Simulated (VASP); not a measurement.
The system is K.

```
CELL_PARAMETERS angstrom
-2.61250 2.61250 2.61250
2.61250 -2.61250 2.61250
2.61250 2.61250 -2.61250
ATOMIC_POSITIONS crystal
K 0.00000 0.00000 0.00000
```

* Program: VASP 6.6.1
* Task: relaxation of cell and atoms
* Functional: r2SCAN
* Potentials or basis: VASP PAW PBE potentials, release 64 (K_sv)
* Cutoff: 550 eV
* k mesh: 7 × 7 × 7
* Occupations: gaussian, width 0.05 eV
* Spin: no spin polarisation

At the start: pressure 0.2 GPa; volume 71.32 Å³/atom.

How do energy, volume and symmetry change on relaxing?

Over 3 steps the energy falls by 3.4 meV/atom and the volume is 76.02 Å³/atom (+6.6 %); space group Im-3m (No. 229, to 0.1 Å) before and after.

The path:
```csv
step,energy change (eV),largest force (eV/Å),pressure (GPa),volume (Å³)
1,0.0000,0.0000,0.25,71.32
2,-0.0016,0.0000,0.18,72.48
3,-0.0034,0.0000,-0.03,76.02
```

Final structure:
```
K
1.0
    -2.66860    2.66860    2.66860
     2.66860   -2.66860    2.66860
     2.66860    2.66860   -2.66860
K
1
Direct
  0.00000 0.00000 0.00000
```

Caveat: the PAW data sets were made with another functional, which shifts forces and pressure a little.

Cost: the r2SCAN cell relaxation behind this took 4.2 min of wall time on one MPI rank of Intel Xeon 8481C. Command: `mpirun -np 1 vasp_std > vasp.out`. The host was shared with other jobs.
